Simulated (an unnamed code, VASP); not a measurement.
PtSe2 in VASP and in the unnamed code

INCAR

```
ALGO = Normal
DIPOL = 0.5 0.5 0.299
EDIFF = 1E-6
ENCUT = 520
GGA = PS
IDIPOL = 3
ISIF = 2
ISMEAR = 0
LASPH = T
LCHARG = F
LDIPOL = T
LREAL = F
LWAVE = F
NBANDS = 18
NELM = 100
PREC = Accurate
SIGMA = 0.01
```

KPOINTS

```
k-points
0
Gamma
  12 12 1
```

POSCAR

```
PtSe2
1.0
    3.7027862523      0.0000000000      0.0000000000
   -1.8513931261      3.2067069593      0.0000000000
    0.0000000000      0.0000000000     30.0620632936
Pt Se
1 2
Direct
    0.0000000000      0.0000000000      0.2993806484
    0.3333333333      0.6666666667      0.3432360092
    0.6666666667      0.3333333333      0.2555252876
```

Input for the unnamed code:

```yaml
crystal:
  lattice:
    - [3.7027862523, 0.0, 0.0]
    - [-1.8513931261, 3.2067069593, 0.0]
    - [0.0, 0.0, 30.0620632936]
  atoms:
    - { symbol: Pt, position: [0.0, 0.0, 0.2993806484] }
    - { symbol: Se, position: [0.3333333333, 0.6666666667, 0.3432360092] }
    - { symbol: Se, position: [0.6666666667, 0.3333333333, 0.2555252876] }
  periodic: [true, true, false]
kpoints:
  mp_grid: { grid: [12, 12, 1] }
hamiltonian:
  xc: pbesol
scf:
  occupations: { method: fixed }
output:
  optics:
    e_range: [0.5, 15]
    de: 0.2
    sigma: 0.05
    scissors: 0
    scheme: gaussian
    bands: auto
  write_density: true
  write_potential: true
  elf: true
  volumetric_format: npy
```

Alike in both runs: task single point; functional PBEsol; k mesh 12 × 12 × 1; no spin polarisation.

```csv
,VASP,unnamed code
version,VASP 6.6.1,unnamed code
potentials or method,"VASP PAW PBE potentials, release 64 (Pt, Se)","plane waves, PAW"
plane-wave cutoff (eV),520,420
occupations,"gaussian, width 0.01 eV",fixed
valence electrons in the cell,22,50
```

```tsv
	VASP	unnamed code	unnamed code less VASP
gap on the k mesh at the Fermi level (eV)	1.36	1.37	+0.010
```

VASP's potentials were made for PBE, not for PBEsol. VASP's potentials hold 22 valence electrons a cell and the unnamed code's 50, so a difference there can come from the potentials and not from the codes. The unnamed code's warnings: xc potential rough in thin density.

Neither program's run includes spin-orbit coupling.

Run times:

- unnamed code: 105 s of wall time on 4 threads of an Arm Neoverse V1, started by `dft run input.yaml --threads 4 --pin off --max-ram 5529MiB --backend cpu --events-out ev --progress --plain --runs-dir out`.

Each time is that of a single run on a shared host, so it is rough. A time includes anything else that the run computed. The unnamed code was a development build.
